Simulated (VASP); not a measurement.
**GaSb3: single point with LDA**

Crystal: GaSb3.

```
Ga Sb
1.0
     4.12160    0.00000    0.00000
     0.00000    4.12160    0.00000
     0.00000    0.00000    4.12160
Ga Sb
1 3
Direct
  0.00000 0.00000 0.00000
  0.00000 0.50000 0.50000
  0.50000 0.00000 0.50000
  0.50000 0.50000 0.00000
```

| Property | Result |
| --- | --- |
| Program | VASP 6.6.1 |
| Task | single point |
| Functional | LDA |
| Potentials or basis | VASP PAW LDA potentials, release 64 (Ga_d, Sb) |
| Cutoff | 500 eV |
| k mesh | 4 × 4 × 4 |
| Occupations | gaussian, width 0.02 eV |
| Spin | no spin polarisation |
| Dipole correction | no |
| Further INCAR settings | ALGO = Normal; EDIFF = 1e-06; NBANDS = 22 |

```json
{
 "Pressure": "46.5 GPa",
 "Band gap on the k mesh": "zero (bands 14 and 15 overlap by 8.03 eV)"
}
```

Levels at points of the mesh, in eV from the Fermi level:
| k point | band 11 | band 12 | band 13 | band 14 | band 15 | band 16 |
| --- | --- | --- | --- | --- | --- | --- |
| (0.00, 0.00, 0.00) | -6.74 | -4.65 | 1.01 | 1.01 | 1.01 | 1.80 |
| (0.50, 0.00, 0.00) | -4.35 | -3.47 | -3.47 | -2.10 | -1.96 | 3.52 |
| (0.50, 0.50, 0.00) | -2.26 | -1.80 | -1.80 | -1.45 | -1.45 | -0.77 |
| (0.50, 0.50, 0.50) | -7.80 | -7.80 | -6.69 | 6.07 | 6.07 | 6.80 |

Wall time 11 s on 1 thread of Intel Xeon 8481C, on a shared host, peak memory 0.15 GiB.

Caveat: the k points lie up to 0.38 Å⁻¹ apart, too coarse for converged energies and pressures of a metal; spin-orbit coupling is left out, which moves the levels of the heavy elements.
